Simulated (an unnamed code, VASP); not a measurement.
## Ba: VASP beside the unnamed code

File INCAR:

```
  PREC = Accurate
  ENCUT = 600
  EDIFF = 1E-7
  ISMEAR = -1
  SIGMA = 0.1
  LREAL = False
  LASPH = True
  NELM = 60
  ALGO = Normal
  ISIF = 3
  LWAVE = False
  LCHARG = False
  GGA = PS
  IBRION = 2
  NSW = 100
  EDIFFG = -0.03
```

KPOINTS

```
regular mesh
0
Gamma
  8 8 9
```

The input POSCAR:

```
Ba
1.0
    3.9996500000      0.0000000000      0.0000000000
    0.0000000000      3.9996500000      0.0000000000
    0.0000000000      0.0000000000      3.6055390000
Ba
1
Direct
    0.5000000000      0.5000000000      0.5000000000
```

Input for the unnamed code:

```yaml
crystal:
  lattice:
    - [3.99965, 0.0, 0.0]
    - [0.0, 3.99965, 0.0]
    - [0.0, 0.0, 3.605539]
  atoms:
    - { symbol: Ba, position: [0.5, 0.5, 0.5] }
kpoints:
  mp_grid:
    grid: [8, 8, 9]
hamiltonian:
  xc: pbesol
  dispersion: none
scf:
  occupations:
    method: fermi_dirac
relax:
  f_tol: 0.03
  max_steps: 100
  cell: {}
```

Alike in both runs: task relaxation of cell and atoms; functional PBEsol; k mesh 8 × 8 × 9; no spin polarisation.

|  | VASP | unnamed code |
| --- | --- | --- |
| version | VASP 6.6.1 | unnamed code |
| potentials or method | VASP PAW PBE potentials, release 64 (Ba_sv), cutoff 600 eV | plane waves, PAW |
| occupations | fermi-dirac, width 0.1 eV | fermi-dirac |
| valence electrons in the cell | 10 | 10 |

|  | VASP | unnamed code | unnamed code less VASP |
| --- | --- | --- | --- |
| relaxed volume (Å³/atom) | 57.37 | 55.38 | -1.988 |
| relaxed length of the cell vector where the two differ most in proportion (Å) | 3.858 | 3.810 | -0.0473 |

VASP's potentials were made for PBE, not for PBEsol.

Spin-orbit coupling is off throughout.
